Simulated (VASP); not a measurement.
Ti3Pt4, 7 atoms in the cell. The cell holds a slab with vacuum, 7 atoms: a = 3.192 Å, b = 3.192 Å, c = 26.576 Å, α = 90.00°, β = 90.00°, γ = 90.00°. 

* Program: VASP 6.6.1
* Task: single point
* Functional: LDA
* Potentials or basis: VASP PAW LDA potentials, release 64 (Pt, Ti_sv)
* Cutoff: 400 eV
* k mesh: 16 × 16 × 1
* Occupations: gaussian, width 0.1 eV
* Spin: no spin polarisation
* Dipole correction: yes
* Further INCAR settings: ALGO = Normal; EDIFF = 1e-06; NBANDS = 47; NELMDL = -8

Potentials or basis: VASP PAW LDA potentials, release 64 (Pt, Ti_sv).

The run is started by

```bash
$ cat potpaw_LDA.64/Pt/POTCAR potpaw_LDA.64/Ti_sv/POTCAR > POTCAR
$ mpirun -np 1 vasp_std > vasp.out
```

Hardware: 1 thread of Intel Xeon 8259CL, with other jobs on the host.

Q: How long does it take, and how much memory?

A: Run time: 24 min on 1 thread of Intel Xeon 8259CL, with other jobs on the host, peak memory 0.46 GiB. Counts: scf iterations 32, k points 45.
